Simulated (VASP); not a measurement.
Wanted: the native input for a VASP 6.6.1 run.

* Task: single point
* Functional: PBE
* Potentials or basis: VASP PAW PBE potentials, release 64 (Ge_d, Rb_sv, Br)
* Cutoff: 500 eV
* k mesh: 3 × 3 × 3, shifted
* Occupations: fermi-dirac, width 0.1 eV
* Spin: no spin polarisation
* Dipole correction: no
* Further INCAR settings: ALGO = Normal; EDIFF = 1e-06; NBANDS = 47

The structure of Rb2GeBr6 lies in POSCAR:

```
Rb2GeBr6
1.0
    0.0129700000      5.2166260000      5.3155890000
    5.2117840000      0.0427200000      5.2858390000
    5.2932340000      5.2683260000     -0.0387300000
Ge Rb Br
1 2 6
Direct
    0.0149290000      0.9852580000      0.9902210000
    0.2547580000      0.2324850000      0.2458680000
    0.8111440000      0.7403480000      0.7046890000
    0.7748860000      0.1901080000      0.2028090000
    0.2262080000      0.7649660000      0.2504980000
    0.2423930000      0.7607520000      0.7108570000
    0.7011200000      0.2261660000      0.7270470000
    0.2685630000      0.2805350000      0.7608510000
    0.7156430000      0.8114830000      0.2155020000
```

The input as run:

INCAR

```
SYSTEM = Rb2GeBr6
PREC = Accurate ; ENCUT = 500
EDIFF = 1E-6 ; ISMEAR = -1
SIGMA = 0.1 ; LREAL = .FALSE.
LASPH = .TRUE. ; NELM = 120
ALGO = Normal ; ISIF = 2
LWAVE = .FALSE. ; LCHARG = .FALSE.
GGA = PE ; NBANDS = 47
GGA_COMPAT = .FALSE.
```

KPOINTS

```
Automatic mesh
0
Gamma
  3 3 3
  0 0.5 0
```

Potentials or basis: VASP PAW PBE potentials, release 64 (Ge_d, Rb_sv, Br).

The run is started by

```console
$ cat potpaw_PBE.64/Ge_d/POTCAR potpaw_PBE.64/Rb_sv/POTCAR potpaw_PBE.64/Br/POTCAR > POTCAR
$ mpirun -np 1 vasp_std > vasp.out
```

Results of the run:

| Item | Value |
| --- | --- |
| Pressure | 3.1 GPa |
| Largest force | 4.221 eV/Å |

Caveat: forces of over 1 eV/Å act on the atoms, so gaps and moduli don't describe the material at rest.

It took 9.8 min on 1 thread of Intel Xeon 8259CL, with other jobs on the host, peak memory 0.47 GiB.
